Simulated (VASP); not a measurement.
## La2MoF: single point with PBE

The system is La2MoF.

```xyz
8
Lattice="3.4035 0.0000 0.0000 0.0000 3.4035 0.0000 0.0000 0.0000 15.5729" Properties=species:S:1:pos:R:3 pbc="T T T"
La    1.7017    1.7017    2.0009
La    1.7017    1.7017    9.7873
La    1.7017    1.7017    5.7856
La    1.7017    1.7017   13.5720
Mo    0.0000    0.0000    3.8932
Mo    0.0000    0.0000   11.6797
F     0.0000    3.4035    7.7865
F     0.0000    3.4035    0.0000
```

```yaml
Program: VASP 6.6.1
Task: single point
Functional: PBE
Potentials_or_basis: VASP PAW PBE potentials, release 64 (La, Mo_sv, F)
Cutoff: 600 eV
k_mesh: 6 × 6 × 2
Occupations: gaussian, width 0.2 eV
Spin: no spin polarisation
Dipole_correction: no
Further_INCAR_settings: ALGO = Normal; EDIFF = 1e-06; NBANDS = 53
```

The pressure is 0.0 GPa, the largest force is 0.037 eV/Å and the band gap on the k mesh is zero (bands 43 and 44 overlap by 1.01 eV).

Forces in eV/Å, atoms in the order of the input:
```
La   0.000  0.000  0.037
La   0.000  0.000  0.037
La   0.000  0.000 -0.037
La   0.000  0.000 -0.037
Mo   0.000  0.000  0.000
Mo   0.000  0.000  0.000
F    0.000  0.000  0.000
F    0.000  0.000  0.000
```

Stress tensor (GPa, compression positive):
```
 0.17  0.00  0.00
 0.00  0.17  0.00
 0.00  0.00 -0.34
```

Levels at points of the mesh, in eV from the Fermi level:
```
           k point  band 40  band 41  band 42  band 43  band 44  band 45  band 46  band 47  band 48  band 49
(0.00, 0.00, 0.00)    -0.57    -0.42    -0.42     0.30     0.30     0.31     0.31     0.77     0.94     0.94
(0.50, 0.00, 0.00)    -0.33    -0.31    -0.22    -0.18    -0.03     0.32     0.54     1.08     1.41     1.63
(0.50, 0.50, 0.00)    -1.08    -1.08    -0.50     0.17     0.17     0.28     0.28     2.17     2.17     2.30
(0.00, 0.00, 0.50)    -0.72    -0.50    -0.50     0.31     0.31     0.31     0.31     0.90     0.90     0.94
(0.50, 0.00, 0.50)    -0.32    -0.28    -0.28    -0.10    -0.10     0.58     0.58     0.97     0.97     1.69
(0.50, 0.50, 0.50)    -1.13    -0.82    -0.82     0.23     0.23     0.23     0.23     2.26     2.26     2.32
```

Run time: 14 min on 1 thread of Intel Xeon 8259CL, on a shared host, peak memory 0.44 GiB.

Caveat: spin-orbit coupling is left out, which moves the levels of the heavy elements.
